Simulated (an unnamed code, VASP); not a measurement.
One calculation of Hf12H3CCl, two programs

Contents of INCAR:

```
ALGO = Normal
DIPOL = 0.5 0.5 0.491
EDIFF = 1E-6
ENCUT = 520
GGA = PE
IDIPOL = 3
ISIF = 2
ISMEAR = 0
IVDW = 12
LASPH = T
LCHARG = T
LDIPOL = T
LELF = T
LREAL = Auto
LVACPOTAV = T
LVHAR = T
LWAVE = F
NBANDS = 81
NELM = 60
PREC = Accurate
SIGMA = 0.1
```

Contents of KPOINTS:

```
k-points
0
Gamma
  3 4 1
```

Contents of POSCAR:

```
Hf12H3CCl
1.0
    6.3396999941      0.0000000000      0.0000000000
    0.0000000000      5.0196956475      0.0000000000
    0.0000000000      0.0000000000     26.5531981218
Hf C Cl H
12 1 1 3
Direct
    0.5000000000      0.7500000000      0.3012819760
    0.0000000000      0.7500000000      0.3012819760
    0.7500000000      0.2500000000      0.3357432440
    0.2500000000      0.2500000000      0.3357432440
    0.7500000000      0.7500000000      0.4046657798
    0.2500000000      0.7500000000      0.4046657798
    0.0000236799      0.2532698232      0.4403011502
    0.4999853582      0.2503138906      0.4395970042
    0.0000348476      0.7531283070      0.5052398819
    0.4999557984      0.7505572729      0.5078079833
    0.2550136226      0.2503319668      0.5399900117
    0.7450181703      0.2501283579      0.5399795282
   -0.0013392333      0.5192707778      0.6623672926
   -0.0001784221      0.2056443676      0.6185946033
   -0.0058612175      0.4437928109      0.7010197710
    0.1444853652      0.6230967021      0.6523669757
   -0.1431433205      0.6270267926      0.6507245548
```

Input for the unnamed code:

```yaml
crystal:
  lattice:
    - [6.3396999941, 0.0, 0.0]
    - [0.0, 5.0196956475, 0.0]
    - [0.0, 0.0, 26.5531981218]
  atoms:
    - { symbol: Hf, position: [0.5, 0.75, 0.301281976] }
    - { symbol: Hf, position: [0.0, 0.75, 0.301281976] }
    - { symbol: Hf, position: [0.75, 0.25, 0.335743244] }
    - { symbol: Hf, position: [0.25, 0.25, 0.335743244] }
    - { symbol: Hf, position: [0.75, 0.75, 0.4046657798] }
    - { symbol: Hf, position: [0.25, 0.75, 0.4046657798] }
    - { symbol: Hf, position: [2.36799e-05, 0.2532698232, 0.4403011502] }
    - { symbol: Hf, position: [0.4999853582, 0.2503138906, 0.4395970042] }
    - { symbol: Hf, position: [3.48476e-05, 0.753128307, 0.5052398819] }
    - { symbol: Hf, position: [0.4999557984, 0.7505572729, 0.5078079833] }
    - { symbol: Hf, position: [0.2550136226, 0.2503319668, 0.5399900117] }
    - { symbol: Hf, position: [0.7450181703, 0.2501283579, 0.5399795282] }
    - { symbol: C, position: [-0.0013392333, 0.5192707778, 0.6623672926] }
    - { symbol: Cl, position: [-0.0001784221, 0.2056443676, 0.6185946033] }
    - { symbol: H, position: [-0.0058612175, 0.4437928109, 0.701019771] }
    - { symbol: H, position: [0.1444853652, 0.6230967021, 0.6523669757] }
    - { symbol: H, position: [-0.1431433205, 0.6270267926, 0.6507245548] }
basis:
  ecutwfc: 420
kpoints:
  mp_grid: { grid: [3, 4, 1] }
hamiltonian:
  xc: pbe
  dispersion: d3bj
scf:
  occupations: { method: gaussian, width: 0.1 }
output:
  forces: true
  eigenvalues: true
  write_density: true
  volumetric_format: npy
efield:
  axis: 3
  dipole_correction: true
  ramp_width: 0.04
```

Alike in both runs: task single point; functional PBE; dispersion D3(BJ); k mesh 3 × 4 × 1; occupations gaussian, width 0.1 eV; no spin polarisation.

|  | VASP | unnamed code |
| --- | --- | --- |
| version | VASP 6.6.1 | unnamed code |
| potentials or method | VASP PAW PBE potentials, release 64 (Hf_pv, C, Cl, H) | scalar-relativistic, plane waves, PAW |
| plane-wave cutoff (eV) | 520 | 420 |
| valence electrons in the cell | 134 | 326 |

|  | VASP | unnamed code | unnamed code less VASP |
| --- | --- | --- | --- |
| gap on the k mesh at the Fermi level (eV) | none | none | - |
| rms of the force components (eV/Å) | 0.145 | 0.139 | -0.0062 |
| work function, face that differs most (eV) | 2.66 | 2.67 | +0.011 |

Atom by atom the forces differ by 0.012 eV/Å (rms over components). A gap of «none» marks a metal or a gap that the smearing closes. VASP's potentials hold 134 valence electrons a cell and the unnamed code's 326, so a difference there can come from the potentials and not from the codes.

Neither program's run includes spin-orbit coupling.

Time and hardware:

|  | unnamed code | VASP |
| --- | --- | --- |
| wall time | 28 s | not given |
| run on | 4 threads | 1 core |
| processor | Intel Xeon Platinum 8259CL (Skylake/Cascade Lake) | Intel Xeon 8259CL |
| launch command | `dft run input.yaml --threads 4 --pin off --max-ram 12288MiB --backend cpu --events-out ev --progress --plain --runs-dir out` | `mpirun -np 1 vasp_std > vasp.out` |

Each time is that of a single run on a host shared with other jobs, which can slow it. A run may also have computed things that aren't shown. The unnamed code was a development build. These times show the scale of the cost.
